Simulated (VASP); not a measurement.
LaSb2Au:

```
La Sb Au
1.0
     4.43600    0.00000    0.00000
     0.00000    4.43600    0.00000
     0.00000    0.00000   10.43200
La Sb Au
2 4 2
Direct
  0.50000 0.00000 0.75315
  0.00000 0.50000 0.24685
  0.50000 0.00000 0.16940
  0.00000 0.50000 0.83060
  0.00000 0.00000 0.50000
  0.50000 0.50000 0.50000
  0.00000 0.00000 0.00000
  0.50000 0.50000 0.00000
```

```yaml
Program: VASP 6.6.1
Task: relaxation of cell and atoms
Functional: r2SCAN
Potentials_or_basis: VASP PAW PBE potentials, release 64 (La, Sb, Au)
Cutoff: 550 eV
k_mesh: 7 × 7 × 3
Occupations: fermi-dirac, width 0.1 eV
Spin: no spin polarisation
```

At the start: pressure 2.6 GPa; volume 25.66 Å³/atom.

Q: Where does the relaxation end?

A: Over 13 steps the energy falls by 12.0 meV/atom and the volume is 26.46 Å³/atom (+3.1 %); space group P4/nmm (No. 129, to 0.1 Å) before and after.

The path:
| step | energy change (eV) | largest force (eV/Å) | pressure (GPa) | volume (Å³) |
| --- | --- | --- | --- | --- |
| 1 | 0.0000 | 0.5599 | 2.62 | 205.28 |
| 2 | -0.0257 | 0.2505 | -2.22 | 218.00 |
| 3 | -0.0642 | 0.3721 | -0.26 | 212.28 |
| 4 | -0.0777 | 0.2698 | -0.17 | 211.97 |
| 5 | -0.0898 | 0.0666 | 0.03 | 211.39 |
| 6 | -0.0901 | 0.0282 | 0.08 | 211.27 |
| 7 | -0.0934 | 0.0153 | -0.10 | 211.70 |
| 8 | -0.0949 | 0.0248 | -0.18 | 212.07 |
| 9 | -0.0935 | 0.0466 | -0.40 | 212.80 |
| 10 | -0.0951 | 0.0294 | -0.23 | 212.26 |
| 11 | -0.0940 | 0.0212 | 0.42 | 210.62 |
| 12 | -0.0957 | 0.0189 | 0.01 | 211.64 |
| 13 | -0.0958 | 0.0078 | 0.00 | 211.69 |

Final structure:
```
La Sb Au
1.0
     4.46698    0.00000    0.00000
     0.00000    4.46698    0.00000
     0.00000    0.00000   10.60879
La Sb Au
2 4 2
Direct
  0.50000 0.00000 0.74446
  0.00000 0.50000 0.25554
  0.50000 0.00000 0.16729
  0.00000 0.50000 0.83271
  0.00000 0.00000 0.50000
  0.50000 0.50000 0.50000
  0.00000 0.00000 0.00000
  0.50000 0.50000 0.00000
```

Caveat: the PAW data sets were made with another functional, which shifts forces and pressure a little.

The r2SCAN cell relaxation behind this (8 atoms in its input) took 1.8 h on one MPI rank of AMD EPYC 9R45 (Zen 5). Launch command: `mpirun -np 1 vasp_std > vasp.out`. The host was shared with other jobs, which can slow a run.
